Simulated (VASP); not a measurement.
# SiB6 (Pm-3m) in VASP: further runs

The runs below take SiB6 through single point, relaxation of cell and atoms, with PBE.

Program: VASP 6.6.1. These are calculated values, not measurements. Logs are shortened: lines on timing, memory, paths and dates and some standing lists are left out, and cuts for length are marked.

## Step 1: The cell of the first run

The structure is cubic, space group Pm-3m (No. 221). Conventional cell: a = 4.134 Å, b = 4.134 Å, c = 4.134 Å, α = 90.00°, β = 90.00°, γ = 90.00°. Si (site symmetry m-3m) has 24 B at 3.04 Å and 6 Si at 4.13 Å within 4.2 Å. B (site symmetry 4mm) has 5 B at 1.66 to 1.75 Å within 2.2 Å.

## Step 2: Single point, PBE

The input, INCAR:

```
PREC = Accurate ; ENCUT = 500
EDIFF = 1E-6 ; ISMEAR = 0
SIGMA = 0.1 ; LREAL = F
LASPH = T ; NELM = 120
ALGO = Normal ; ISIF = 2
LWAVE = F ; LCHARG = T
GGA = PE ; LELF = T
LVHAR = T ; NBANDS = 20
GGA_COMPAT = F
```

The input, KPOINTS:

```
regular mesh
0
Gamma
  4 4 4
```

The input, POSCAR:

```
SiB6
1.0
    4.1339655058      0.0000000000      0.0000000000
    0.0000000000      4.1339655058      0.0000000000
    0.0000000000      0.0000000000      4.1339655058
Si B
1 6
Direct
    0.0000000000      0.0000000000      0.0000000000
    0.2004363767      0.5000000000      0.5000000000
    0.5000000000      0.2004363767      0.5000000000
    0.7995636233      0.5000000000      0.5000000000
    0.5000000000      0.7995636233      0.5000000000
    0.5000000000      0.5000000000      0.2004363767
    0.5000000000      0.5000000000      0.7995636233
```

Potentials or basis: VASP PAW PBE potentials, release 64 (Si, B).

Run with:

```
> cat potpaw_PBE.64/Si/POTCAR potpaw_PBE.64/B/POTCAR > POTCAR
> mpirun -np 1 vasp_std > vasp.out
```

OUTCAR:

```text
PREC = Accurate
   ENCUT = 500
   EDIFF = 1E-6
   ISMEAR = 0
   LREAL = F
   LASPH = T
   NELM = 120
   ISIF = 2
   GGA = PE

 ion  position               nearest neighbor table
   1  0.000  0.000  0.000-
   2  0.200  0.500  0.500-   4 1.66   3 1.75   5 1.75   6 1.75   7 1.75
   3  0.500  0.200  0.500-   5 1.66   4 1.75   2 1.75   6 1.75   7 1.75
   4  0.800  0.500  0.500-   2 1.66   3 1.75   5 1.75   6 1.75   7 1.75
   5  0.500  0.800  0.500-   3 1.66   2 1.75   4 1.75   6 1.75   7 1.75
   6  0.500  0.500  0.200-   7 1.66   3 1.75   4 1.75   5 1.75   2 1.75
   7  0.500  0.500  0.800-   6 1.66   3 1.75   4 1.75   5 1.75   2 1.75

  LATTYP: Found a simple cubic cell.
 ALAT       =     4.1339655058

  Lattice vectors:

 A1 = (   4.1339655058,   0.0000000000,   0.0000000000)
 A2 = (   0.0000000000,   4.1339655058,   0.0000000000)
 A3 = (   0.0000000000,   0.0000000000,   4.1339655058)

Analysis of symmetry for initial positions (statically):
=====================================================================
 Subroutine PRICEL returns:
 Original cell was already a primitive cell.

 Routine SETGRP: Setting up the symmetry group for a
 simple cubic supercell.

 Subroutine GETGRP returns: Found 48 space group operations
 (whereof 48 operations were pure point group operations)
 out of a pool of 48 trial point group operations.

The static configuration has the point symmetry O_h .

Analysis of symmetry for dynamics (positions and initial velocities):
=====================================================================
 Subroutine PRICEL returns:
 Original cell was already a primitive cell.

 Routine SETGRP: Setting up the symmetry group for a
 simple cubic supercell.

 Subroutine GETGRP returns: Found 48 space group operations
 (whereof 48 operations were pure point group operations)
 out of a pool of 48 trial point group operations.

The dynamic configuration has the point symmetry O_h .

 Subroutine INISYM returns: Found 48 space group operations
 (whereof 48 operations are pure point group operations),
 and found     1 'primitive' translations

----------------------------------------------------------------------------------------

                                     Primitive cell

  volume of cell :      70.6481

  direct lattice vectors                    reciprocal lattice vectors
     4.133965506  0.000000000  0.000000000     0.241898487  0.000000000  0.000000000
     0.000000000  4.133965506  0.000000000     0.000000000  0.241898487  0.000000000
     0.000000000  0.000000000  4.133965506     0.000000000  0.000000000  0.241898487

  length of vectors
     4.133965506  4.133965506  4.133965506     0.241898487  0.241898487  0.241898487

  position of ions in fractional coordinates (direct lattice)
     0.000000000  0.000000000  0.000000000
     0.200436377  0.500000000  0.500000000
     0.500000000  0.200436377  0.500000000
     0.799563623  0.500000000  0.500000000
     0.500000000  0.799563623  0.500000000
     0.500000000  0.500000000  0.200436377
     0.500000000  0.500000000  0.799563623

  ion indices of the primitive-cell ions
   primitive index   ion index
                 1           1
                 2           2
                 3           3
                 4           4
                 5           5
                 6           6
                 7           7

----------------------------------------------------------------------------------------

 KPOINTS: regular mesh

Automatic generation of k-mesh.
 Grid dimensions read from file:
 generate k-points for:    4    4    4

 Generating k-lattice:

  Cartesian coordinates                     Fractional coordinates (reciprocal lattice)
     0.060474622  0.000000000  0.000000000     0.250000000  0.000000000  0.000000000
     0.000000000  0.060474622  0.000000000     0.000000000  0.250000000  0.000000000
     0.000000000  0.000000000  0.060474622     0.000000000  0.000000000  0.250000000

  Length of vectors
     0.060474622  0.060474622  0.060474622

  Shift w.r.t. Gamma in fractional coordinates (k-lattice)
     0.000000000  0.000000000  0.000000000

 Subroutine IBZKPT returns following result:
 ===========================================

 Found     10 irreducible k-points:

 Following reciprocal coordinates:
            Coordinates               Weight
  0.000000  0.000000  0.000000      1.000000
  0.250000  0.000000  0.000000      6.000000
  0.500000  0.000000  0.000000      3.000000
  0.250000  0.250000  0.000000     12.000000
  0.500000  0.250000  0.000000     12.000000
  0.500000  0.500000  0.000000      3.000000
  0.250000  0.250000  0.250000      8.000000
  0.500000  0.250000  0.250000     12.000000
  0.500000  0.500000  0.250000      6.000000
  0.500000  0.500000  0.500000      1.000000
   k-points           NKPTS =     10   k-points in BZ     NKDIM =     10   number of bands    NBANDS=     20
   number of dos      NEDOS =    301   number of ions     NIONS =      7
   total plane-waves  NPLWV =  27000
   dimension x,y,z NGX =    30 NGY =   30 NGZ =   30
   dimension x,y,z NGXF=    60 NGYF=   60 NGZF=   60
   ions per type =               1   6
   NGX,Y,Z   is equivalent  to a cutoff of  12.06, 12.06, 12.06 a.u.
   NGXF,Y,Z  is equivalent  to a cutoff of  24.13, 24.13, 24.13 a.u.
 SYSTEM =  unknown system
   PREC   = accura    normal or accurate (medium, high low for compatibility)
   ISTART =      0    job   : 0-new  1-cont  2-samecut
   ICHARG =      2    charge: 1-file 2-atom 10-const
   ISPIN  =      1    spin polarized calculation?
   LNONCOLLINEAR =      F non collinear calculations
   LSORBIT =      F    spin-orbit coupling
   LASPH  =      T    aspherical Exc in radial PAW
   ENCUT  =  500.0 eV  36.75 Ry    6.06 a.u.   7.54  7.54  7.54*2*pi/ulx,y,z
   NELM   =    120;   NELMIN=  2; NELMDL= -5     # of ELM steps
   EDIFF  = 0.1E-05   stopping-criterion for ELM
   LREAL  =      F    real-space projection
   EDIFFG = 0.1E-04   stopping-criterion for IOM
   NSW    =      0    number of steps for IOM
   IBRION =     -1    ionic relax: 0-MD 1-quasi-New 2-CG
   NFREE  =      0    steps in history (QN), initial steepest desc. (CG)
   ISIF   =      2    stress and relaxation
   ISYM   =      2    0-nonsym 1-usesym 2-fastsym
   POTIM  = 0.5000    time-step for ionic-motion
   TEBEG  =    0.0;   TEEND  =   0.0 temperature during run
   PSTRESS=    0.0 pullay stress
   NELECT =      22.0000    total number of electrons
   NUPDOWN=      -1.0000    fix difference up-down
   EMIN   =  10.00;   EMAX   =-10.00  energy-range for DOS
   EFERMI =   0.00;   METHOD = LEGACY
   ISMEAR =     0;   SIGMA  =   0.10  broadening in eV -4-tet -1-fermi 0-gaus
   EFERMI_NEDOS =   21; number of points for ismear=-14 and -15
   IALGO  =     38    algorithm
   IMIX   =      4    mixing-type and parameters
     AMIX     =   0.40;   BMIX     =  1.00
     AMIX_MAG =   1.60;   BMIX_MAG =  1.00
  volume/ion in A,a.u.               =      10.09        68.11
  Fermi-wavevector in a.u.,A,eV,Ry     =   1.109640  2.096916 16.752874  1.231302
  Thomas-Fermi vector in A             =   2.246182
   LORBIT       =      0    0 simple, 1 ext, 2 COOP (PROOUT), +10 PAW based schemes
   GGA     = PE    functional components
   LHFCALC =     F    Hartree Fock is set to
   AEXX    =    0.0000 exact exchange contribution
   IVDW    =     0    specifies the selected vdW correction
   LEPSILON=     F    determine dielectric tensor
   LRPA    =     F    only Hartree local field effects (RPA)
 non-spin polarized calculation
 Gauss-broadening in eV      SIGMA  =   0.10
  energy-cutoff  :      500.00
  volume of cell :       70.65
 maximum number of plane-waves:      1856
   NGX = 15   NGY = 15   NGZ = 15

 number of electron      21.9999998 magnetization

 Free energy of the ion-electron system (eV)
  ---------------------------------------------------
  ext. energy  EPLUGINS =         0.00000000
  ---------------------------------------------------
  free energy    TOTEN  =       -42.38920600 eV

  energy without entropy =      -42.38126433  energy(sigma->0) =      -42.38523517

 E-fermi :   5.2378     XC(G=0): -10.5441

 val. band max:        5.2241589007   @ k =   0.5000   0.0000   0.0000
 cond. band min:       5.2853064976   @ k =   0.5000   0.5000   0.0000
 fundamental gap:      0.0611475968
 Fermi energy:         5.2377640346

 k-point     1 :       0.0000    0.0000    0.0000
  band No.  band energies     occupation
      1      -9.6158      2.00000
      2      -3.7209      2.00000
      3      -1.8288      2.00000
      4      -1.8288      2.00000
      5      -1.8288      2.00000
      6      -0.1161      2.00000
[... 12 lines left out ...]
     19      11.5607      0.00000
     20      15.5100      0.00000

 k-point     2 :       0.2500    0.0000    0.0000
  band No.  band energies     occupation
      1      -9.3986      2.00000
      2      -4.6654      2.00000
      3      -1.9721      2.00000
      4      -1.5060      2.00000
      5      -1.5060      2.00000
      6       0.0305      2.00000
[... 12 lines left out ...]
     19      13.6721      0.00000
     20      14.0016      0.00000

 k-point     3 :       0.5000    0.0000    0.0000
  band No.  band energies     occupation
      1      -9.1264      2.00000
      2      -5.5021      2.00000
      3      -1.6109      2.00000
      4      -1.0414      2.00000
      5      -1.0414      2.00000
      6       0.0430      2.00000
[... 12 lines left out ...]
     19      13.7229      0.00000
     20      13.8496      0.00000

 k-point     4 :       0.2500    0.2500    0.0000
  band No.  band energies     occupation
      1      -9.2062      2.00000
      2      -4.6247      2.00000
      3      -3.3474      2.00000
      4      -1.1895      2.00000
      5      -0.9002      2.00000
      6      -0.3165      2.00000
[... 107 lines left out ...]
 k-point     9 :       0.5000    0.5000    0.2500
  band No.  band energies     occupation
      1      -8.6725      2.00000
      2      -3.7812      2.00000
      3      -3.7812      2.00000
      4      -2.7398      2.00000
      5      -2.4872      2.00000
      6       0.8074      2.00000
[... 12 lines left out ...]
     19      14.0146      0.00000
     20      14.8883      0.00000

 k-point    10 :       0.5000    0.5000    0.5000
  band No.  band energies     occupation
      1      -8.5343      2.00000
      2      -3.3179      2.00000
      3      -3.3179      2.00000
      4      -3.3179      2.00000
      5      -1.8924      2.00000
      6      -0.4434      2.00000
[... 12 lines left out ...]
     19      13.8600      0.00000
     20      13.8600      0.00000

------------------------ aborting loop because EDIFF is reached ----------------------------------------

  FORCE on cell =-STRESS in cart. coord.  units (eV):
  Direction    XX          YY          ZZ          XY          YZ          ZX
  --------------------------------------------------------------------------------------
  -------------------------------------------------------------------------------------
  Total       -0.0196396     -0.0196396     -0.0196396      0.0000000     -0.0000000      0.0000000
  in kB       -0.4453931     -0.4453931     -0.4453931      0.0000000     -0.0000000      0.0000000
  external PRESSURE =      -0.4453931 kB  Pullay stress =       0.0000000 kB

 VOLUME and BASIS-vectors are now :
 -----------------------------------------------------------------------------
  energy-cutoff  :      500.00
  volume of cell :       70.65
      direct lattice vectors                 reciprocal lattice vectors
     4.133965506  0.000000000  0.000000000     0.241898487  0.000000000  0.000000000
     0.000000000  4.133965506  0.000000000     0.000000000  0.241898487  0.000000000
     0.000000000  0.000000000  4.133965506     0.000000000  0.000000000  0.241898487

 POSITION                                       TOTAL-FORCE (eV/Angst)
 -----------------------------------------------------------------------------------
      0.00000      0.00000      0.00000         0.000000      0.000000      0.000000
      0.82860      2.06698      2.06698        -0.030011      0.000000     -0.000000
      2.06698      0.82860      2.06698        -0.000000     -0.030011     -0.000000
      3.30537      2.06698      2.06698         0.030011      0.000000     -0.000000
      2.06698      3.30537      2.06698         0.000000      0.030011     -0.000000
      2.06698      2.06698      0.82860        -0.000000     -0.000000     -0.030011
      2.06698      2.06698      3.30537         0.000000      0.000000      0.030011
 -----------------------------------------------------------------------------------
    total drift:                                0.000000      0.000000     -0.000000

  FREE ENERGIE OF THE ION-ELECTRON SYSTEM (eV)
  ---------------------------------------------------
  free  energy   TOTEN  =       -42.3892060005 eV

  energy  without entropy=      -42.3812643339  energy(sigma->0) =      -42.38523517
```

It used 15 s of CPU time on 1 thread of Intel Xeon 8481C, on a shared host.

Results:

```yaml
Free_energy: -42.3892 eV
Pressure: 0.0 GPa
Largest_force: 0.030 eV/Å
Band_gap_on_the_k_mesh: 0.06 eV (least direct gap 0.69 eV)
```

Forces on the atoms (eV/Å):
```
Si   0.000  0.000  0.000
B   -0.030  0.000  0.000
B    0.000 -0.030  0.000
B    0.030  0.000  0.000
B    0.000  0.030  0.000
B    0.000  0.000 -0.030
B    0.000  0.000  0.030
```

Levels at points of the mesh, in eV from the valence-band top:
```
           k point  band 9  band 10  band 11  band 12  band 13  band 14
(0.00, 0.00, 0.00)   -0.22    -0.22    -0.22     1.16     1.16     1.16
(0.50, 0.00, 0.00)   -3.33    -1.89     0.00     0.69     1.60     2.43
(0.50, 0.50, 0.00)   -2.12    -1.68    -1.68     0.06     0.06     0.27
(0.50, 0.50, 0.50)   -1.28    -1.28    -1.28     3.07     3.07     3.07
```

## Step 3: Relaxation of cell and atoms, PBE

The input, INCAR:

```
  ALGO = Normal
  EDIFF = 1E-7
  EDIFFG = -0.02
  ENCUT = 500
  GGA = PE
  GGA_COMPAT = False
  IBRION = 2
  ISIF = 3
  ISMEAR = 0
  LASPH = True
  LCHARG = False
  LREAL = False
  LWAVE = False
  NELM = 120
  NELMIN = 4
  NSW = 70
  PREC = Accurate
  SIGMA = 0.01
```

The input, KPOINTS:

```
k-points
0
Gamma
  8 8 8
```

POSCAR is that of step 2.

Potentials or basis: VASP PAW PBE potentials, release 64 (Si, B).

Run with:

```
> cat potpaw_PBE.64/Si/POTCAR potpaw_PBE.64/B/POTCAR > POTCAR
> mpirun -np 1 vasp_std > vasp.out
```

Run time: 44 s. Hardware: 1 thread of Intel Xeon 8481C, shared host; peak memory 0.18 GiB.

Results (log left out):

```
Free energy                           : -42.4631 eV
Relaxed volume                        : 10.09 Å³/atom
Relaxed cell                          : a = 4.134 Å, b = 4.134 Å, c = 4.134 Å, α = 90.00°, β = 90.00°, γ = 90.00°
Space group after relaxing (to 0.1 Å) : Pm-3m (No. 221)
Energy gained by relaxing             : 0.0 meV/atom
Ionic steps                           : 3
Pressure after relaxing               : -0.1 GPa
Band gap on the k mesh                : 0.06 eV (least direct gap 0.67 eV)
```

Step by step:
| step | energy change (eV) | largest force (eV/Å) | pressure (GPa) | volume (Å³) |
| --- | --- | --- | --- | --- |
| 1 | 0.0000 | 0.0725 | -0.07 | 70.65 |
| 2 | 0.0009 | 0.1614 | -0.16 | 70.60 |
| 3 | -0.0002 | 0.0014 | -0.10 | 70.63 |

Final structure:
```
Si B
1.0
     4.13367    0.00000    0.00000
     0.00000    4.13367    0.00000
     0.00000    0.00000    4.13367
Si B
1 6
Direct
  0.00000 0.00000 0.00000
  0.20017 0.50000 0.50000
  0.50000 0.20017 0.50000
  0.79983 0.50000 0.50000
  0.50000 0.79983 0.50000
  0.50000 0.50000 0.20017
  0.50000 0.50000 0.79983
```

Levels at points of the mesh, in eV from the valence-band top:
| k point | band 8 | band 9 | band 10 | band 11 | band 12 | band 13 | band 14 | band 15 |
| --- | --- | --- | --- | --- | --- | --- | --- | --- |
| (0.00, 0.00, 0.00) | -3.65 | -0.22 | -0.22 | -0.22 | 1.15 | 1.15 | 1.15 | 2.78 |
| (0.50, 0.00, 0.00) | -3.34 | -3.34 | -1.91 | 0.00 | 0.67 | 1.59 | 2.42 | 2.42 |
| (0.50, 0.50, 0.00) | -2.57 | -2.13 | -1.69 | -1.69 | 0.06 | 0.06 | 0.27 | 5.83 |
| (0.50, 0.50, 0.50) | -5.68 | -1.29 | -1.29 | -1.29 | 3.07 | 3.07 | 3.07 | 5.82 |
